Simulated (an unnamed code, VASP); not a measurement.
# InSb in VASP and in the unnamed code

```
In Sb
1.0
     5.28460    0.00000    0.00000
     0.00000    5.63480    0.00000
     0.00000    0.00000    3.02160
In Sb
2 2
Direct
  0.00000 0.00000 0.15297
  0.50000 0.50000 0.84703
  0.50000 0.00000 0.69997
  0.00000 0.50000 0.30003
```

Change from the starting cell: volume scaled by 0.96, ions relaxed.

Alike in both runs: functional PBE; k mesh 9 × 8 × 15; occupations fermi-dirac, width 0.05 eV; no spin polarisation.

The unnamed code relaxed the structure, and its values are those at the end. VASP's run is a single point on that final structure, the one shown.

|  | VASP | unnamed code |
| --- | --- | --- |
| version | VASP 6.6.1 | unnamed code |
| potentials or method | VASP PAW PBE potentials, release 64 (In_d, Sb) | plane-wave PAW, scalar-relativistic |
| plane-wave cutoff (eV) | 520 | 420 |
| valence electrons in the cell | 36 | 56 |

The unnamed code gave:

* pressure (GPa): 18.2
* rms of the force components (eV/Å): 0.003

What did VASP give for the same quantities?

Pressure (GPa): 18.2; rms of the force components (eV/Å): 0.004.

The functional is the same, so the differences come from potentials, cutoffs and numerics. VASP's potentials hold 36 valence electrons a cell and the unnamed code's 56, so a difference there can come from the potentials and not from the codes. The unnamed code's warnings: stress scf threshold loose.

Neither program's run includes spin-orbit coupling.

Cost of the runs:

- unnamed code: 172 s of wall time on 1 thread of an Intel Xeon Platinum 8259CL (Skylake/Cascade Lake), started by `dft run input.yaml --threads 1 --pin off --max-ram 3072MiB --backend cpu --events-out ev --progress --plain --runs-dir out`.

Each time is that of a single run on a host shared with other jobs, which can slow it. The unnamed code's time covers its whole relaxation, of 5 steps. The unnamed code was a development build. These times show the scale of the cost.
